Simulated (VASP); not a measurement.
# H2C3F4 in VASP: single point with PBE

Aim: the single point of H2C3F4 with PBE.

Everything below comes from runs of VASP 6.6.1. Logs are shortened: lines on timing, memory, paths and dates and some standing lists are left out, and cuts for length are marked.

## 1. The cell of the first run

The cell holds a disordered packing, 36 atoms: a = 9.425 Å, b = 9.425 Å, c = 9.425 Å, α = 90.00°, β = 90.00°, γ = 90.00°.

## 2. Single point, PBE

Contents of INCAR:

```
ALGO     = Normal         # electronic algorithm
EDIFF    = 1E-6           # SCF threshold, eV
ENCUT    = 1010           # plane-wave cutoff, eV
GGA      = PE             # functional
GGA_COMPAT= F            
ISIF     = 2              # what is computed and relaxed
ISMEAR   = -1             # smearing method
LASPH    = T              # aspherical terms in the spheres
LCHARG   = T              # write CHGCAR
LELF     = T              # ELF
LREAL    = Auto         
LVHAR    = T            
LWAVE    = F              # write WAVECAR
NBANDS   = 108            # bands
NELM     = 120            # most SCF steps
PREC     = Accurate       # precision mode
SIGMA    = 0.02           # smearing width, eV
```

Contents of KPOINTS:

```
k-points
0
Gamma
  1 1 1
```

Contents of POSCAR:

```
H2C3F4
1.0
    9.4248930000      0.0000000000      0.0000000000
    0.0000000000      9.4248930000      0.0000000000
    0.0000000000      0.0000000000      9.4248930000
C H F
12 8 16
Direct
    0.2789018223      0.2248799492      0.6145245074
    0.1600870939      0.2217211551      0.6625604741
    0.6778886285      0.1210826912      0.0510672621
    0.5688789868      0.1166220394     -0.0171216177
    0.7383338334      0.5742917443      0.7736122623
    0.6641513202      0.5682172574      0.6691625890
    0.8920427444      0.2490004054      0.3594305441
    0.9461929298      0.1338824534      0.3747364890
    0.1965006060      0.6772452600      0.7116440683
    0.6173095104      0.6282455495      0.1991606493
    0.6100307541      0.9766894786      0.5252389893
    0.2250655453      0.3595257664      0.1179653601
    0.0536648776      0.2198222359      0.7030770749
    0.3836195461      0.2286443588      0.5702598932
    0.4722671182      0.1131878777     -0.0782075829
    0.7731970146      0.1251825279      0.1143442142
    0.5972902374      0.5642014718      0.5771256940
    0.8043826860      0.5798629790      0.8662216374
    0.9948464269      0.0321690269      0.3898310559
    0.8451648429      0.3518220472      0.3463297004
    0.3010626455      0.5823729049      0.7002586065
    0.1288701197      0.6885223199      0.5874936725
    0.1044526983      0.6350596395      0.8117852857
    0.2503903323      0.8036474327      0.7477754254
    0.7532981375      0.6248069758      0.2416448915
    0.5331158996      0.6372746979      0.3136723841
    0.5966206634      0.7404748958      0.1161981097
    0.5876436726      0.5094308062      0.1283247751
    0.6659684519      1.0523744523      0.6304645489
    0.7070594344      0.8858719458      0.4742849659
    0.4979759610      0.9034302793      0.5736450610
    0.5674163149      1.0637549317      0.4212126480
    0.1327297507      0.4640907582      0.1456183541
    0.3101238260      0.3415057685      0.2298036541
    0.1540467528      0.2392451067      0.0918462289
    0.3025978147      0.3940070096      0.0039954242
```

Potentials or basis: VASP PAW PBE potentials, release 64 (C_h, H_h, F_h).

Command:

```
$ cat potpaw_PBE.64/C_h/POTCAR potpaw_PBE.64/H_h/POTCAR potpaw_PBE.64/F_h/POTCAR > POTCAR
$ mpirun -np 1 vasp_gam > vasp.out
```

OUTCAR:

```text
EDIFF = 1E-6
   ENCUT = 1010
   GGA = PE
   ISIF = 2
   ISMEAR = -1
   LASPH = T
   LREAL = Auto
   NELM = 120
   PREC = Accurate

 ion  position               nearest neighbor table
   1  0.279  0.225  0.615-  14 1.07   2 1.21
   2  0.160  0.222  0.663-  13 1.07   1 1.21
   3  0.678  0.121  0.051-  16 1.08   4 1.21
   4  0.569  0.117  0.983-  15 1.08   3 1.21
   5  0.738  0.574  0.774-  18 1.07   6 1.21
   6  0.664  0.568  0.669-  17 1.07   5 1.21
   7  0.892  0.249  0.359-  20 1.07   8 1.21
   8  0.946  0.134  0.375-  19 1.07   7 1.21
   9  0.197  0.677  0.712-  21 1.33  22 1.34  24 1.34  23 1.34
  10  0.617  0.628  0.199-  27 1.33  28 1.33  26 1.34  25 1.34
  11  0.610  0.977  0.525-  29 1.33  32 1.34  30 1.34  31 1.34
  12  0.225  0.360  0.118-  34 1.34  36 1.34  35 1.34  33 1.34
  13  0.054  0.220  0.703-   2 1.07
  14  0.384  0.229  0.570-   1 1.07
  15  0.472  0.113  0.922-   4 1.08
  16  0.773  0.125  0.114-   3 1.08
  17  0.597  0.564  0.577-   6 1.07
[... 17 lines left out ...]
  35  0.154  0.239  0.092-  12 1.34
  36  0.303  0.394  0.004-  12 1.34

  LATTYP: Found a simple cubic cell.
 ALAT       =     9.4248930000

  Lattice vectors:

 A1 = (   9.4248930000,   0.0000000000,   0.0000000000)
 A2 = (   0.0000000000,   9.4248930000,   0.0000000000)
 A3 = (   0.0000000000,   0.0000000000,   9.4248930000)

Analysis of symmetry for initial positions (statically):
=====================================================================
 Subroutine PRICEL returns:
 Original cell was already a primitive cell.

 Routine SETGRP: Setting up the symmetry group for a
 simple cubic supercell.

 Subroutine GETGRP returns: Found  1 space group operations
 (whereof  1 operations were pure point group operations)
 out of a pool of 48 trial point group operations.

The static configuration has the point symmetry C_1 .

Analysis of symmetry for dynamics (positions and initial velocities):
=====================================================================
 Subroutine PRICEL returns:
 Original cell was already a primitive cell.

 Routine SETGRP: Setting up the symmetry group for a
 simple cubic supercell.

 Subroutine GETGRP returns: Found  1 space group operations
 (whereof  1 operations were pure point group operations)
 out of a pool of 48 trial point group operations.

The dynamic configuration has the point symmetry C_1 .

 Subroutine INISYM returns: Found  1 space group operations
[... 145 lines left out ...]
   IBRION =     -1    ionic relax: 0-MD 1-quasi-New 2-CG
   NFREE  =      0    steps in history (QN), initial steepest desc. (CG)
   ISIF   =      2    stress and relaxation
   ISYM   =      2    0-nonsym 1-usesym 2-fastsym
   POTIM  = 0.5000    time-step for ionic-motion
   TEBEG  =    0.0;   TEEND  =   0.0 temperature during run
   PSTRESS=    0.0 pullay stress
   NELECT =     168.0000    total number of electrons
   NUPDOWN=      -1.0000    fix difference up-down
   EMIN   =  10.00;   EMAX   =-10.00  energy-range for DOS
   EFERMI =   0.00;   METHOD = LEGACY
   ISMEAR =    -1;   SIGMA  =   0.02  broadening in eV -4-tet -1-fermi 0-gaus
   EFERMI_NEDOS =   21; number of points for ismear=-14 and -15
   IALGO  =     38    algorithm
   IMIX   =      4    mixing-type and parameters
     AMIX     =   0.40;   BMIX     =  1.00
     AMIX_MAG =   1.60;   BMIX_MAG =  1.00
  volume/ion in A,a.u.               =      23.26       156.94
  Fermi-wavevector in a.u.,A,eV,Ry     =   0.958447  1.811202 12.498596  0.918621
  Thomas-Fermi vector in A             =   2.087555
   LORBIT       =      0    0 simple, 1 ext, 2 COOP (PROOUT), +10 PAW based schemes
   GGA     = PE    functional components
   LHFCALC =     F    Hartree Fock is set to
   AEXX    =    0.0000 exact exchange contribution
   IVDW    =     0    specifies the selected vdW correction
   LEPSILON=     F    determine dielectric tensor
   LRPA    =     F    only Hartree local field effects (RPA)
 non-spin polarized calculation
  energy-cutoff  :     1010.00
  volume of cell :      837.20
 maximum number of plane-waves:     30603
 NGX is ok and might be reduce to    98

 number of electron     167.9999997 magnetization

 Free energy of the ion-electron system (eV)
  ---------------------------------------------------
  ext. energy  EPLUGINS =         0.00000000
  ---------------------------------------------------
  free energy    TOTEN  =      -196.04178768 eV

  energy without entropy =     -196.04178768  energy(sigma->0) =     -196.04178768

 E-fermi :  -3.6330     XC(G=0):  -5.3071

 val. band max:       -4.1425139215   @ k =   0.0000   0.0000   0.0000
 cond. band min:       1.4949583552   @ k =   0.0000   0.0000   0.0000
 fundamental gap:      5.6374722767
 Fermi energy:        -3.6330320282

 k-point     1 :       0.0000    0.0000    0.0000
  band No.  band energies     occupation
      1     -31.9812      2.00000
      2     -31.7609      2.00000
      3     -31.7313      2.00000
      4     -31.7110      2.00000
      5     -29.0970      2.00000
      6     -29.0790      2.00000
[... 88 lines left out ...]
     95       2.9786      0.00000
     96       3.0892      0.00000
 [bands above 96 left out]

------------------------ aborting loop because EDIFF is reached ----------------------------------------

  FORCE on cell =-STRESS in cart. coord.  units (eV):
  Direction    XX          YY          ZZ          XY          YZ          ZX
  --------------------------------------------------------------------------------------
  -------------------------------------------------------------------------------------
  Total       -1.3593112     -0.2985394     -0.6703514      0.0918945     -0.0000873     -0.4948240
  in kB       -2.6013585     -0.5713247     -1.2828734      0.1758615     -0.0001670     -0.9469609
  external PRESSURE =      -1.4851855 kB  Pullay stress =       0.0000000 kB

 VOLUME and BASIS-vectors are now :
 -----------------------------------------------------------------------------
  energy-cutoff  :     1010.00
  volume of cell :      837.20
      direct lattice vectors                 reciprocal lattice vectors
     9.424893000  0.000000000  0.000000000     0.106102000  0.000000000  0.000000000
     0.000000000  9.424893000  0.000000000     0.000000000  0.106102000  0.000000000
     0.000000000  0.000000000  9.424893000     0.000000000  0.000000000  0.106102000

 POSITION                                       TOTAL-FORCE (eV/Angst)
 -----------------------------------------------------------------------------------
      2.62862      2.11947      5.79183        -0.090031     -0.000872      0.046756
      1.50880      2.08970      6.24456         0.065732     -0.001769     -0.025081
      6.38903      1.14119      0.48130        -0.281563     -0.022023     -0.145489
      5.36162      1.09915      9.26352         0.252121      0.017368      0.143675
      6.95872      5.41264      7.29121        -0.071235     -0.013176     -0.113222
      6.25956      5.35539      6.30679         0.089553      0.006559      0.132959
[... 28 lines left out ...]
      1.45187      2.25486      0.86564         0.052451      0.063126      0.000717
      2.85195      3.71347      0.03766        -0.058254     -0.002668      0.081556
 -----------------------------------------------------------------------------------
    total drift:                                0.006886     -0.002867      0.012597

  FREE ENERGIE OF THE ION-ELECTRON SYSTEM (eV)
  ---------------------------------------------------
  free  energy   TOTEN  =      -196.0417876773 eV

  energy  without entropy=     -196.0417876773  energy(sigma->0) =     -196.04178768
```

stdout:

```text
POSCAR found type information on POSCAR C H F
 POSCAR found :  3 types and      36 ions
 scaLAPACK will be used
 LDA part: xc-table for (Slater+PW92), standard interpolation
 POSCAR, INCAR and KPOINTS ok, starting setup
 FFT: planning ... GRIDC
 FFT: planning ... GRID_SOFT
 FFT: planning ... GRID
 WAVECAR not read
 entering main loop
```

It took 9.9 min on 1 thread of Intel Xeon 6975P-C (Granite Rapids), shared host; peak memory 1.6 GiB.

What came out:

| Item | Value |
| --- | --- |
| Free energy | -196.0418 eV |
| Pressure | -0.1 GPa |
| Largest force | 0.318 eV/Å |
| Band gap on the k mesh | 5.64 eV |

Forces in eV/Å, atoms in the order of the input:
```
C   -0.090 -0.001  0.047
C    0.066 -0.002 -0.025
C   -0.282 -0.022 -0.145
C    0.252  0.017  0.144
C   -0.071 -0.013 -0.113
C    0.090  0.007  0.133
C    0.009 -0.034  0.000
C   -0.022  0.046 -0.010
C    0.017  0.028  0.068
C    0.005 -0.016 -0.008
C   -0.061 -0.165 -0.097
C    0.008 -0.038 -0.093
H    0.099 -0.008 -0.026
H   -0.068  0.003  0.037
H    0.214  0.012  0.113
H   -0.199 -0.001 -0.122
H    0.057  0.004  0.086
H   -0.061 -0.016 -0.115
H   -0.015  0.058 -0.014
H    0.028 -0.050  0.011
F   -0.018  0.040  0.019
F   -0.033  0.014 -0.053
F    0.059  0.010 -0.024
F   -0.038 -0.066  0.006
F    0.035 -0.009  0.022
F   -0.028 -0.003  0.023
F   -0.009  0.056 -0.021
F    0.004 -0.038 -0.017
F    0.054  0.058  0.082
F   -0.065  0.077  0.026
F    0.079  0.039 -0.039
F   -0.004 -0.023  0.026
F   -0.025  0.004 -0.023
F    0.018 -0.027  0.019
F    0.052  0.063  0.001
F   -0.058 -0.003  0.082
```

Caveat: the k points lie up to 0.67 Å⁻¹ apart.
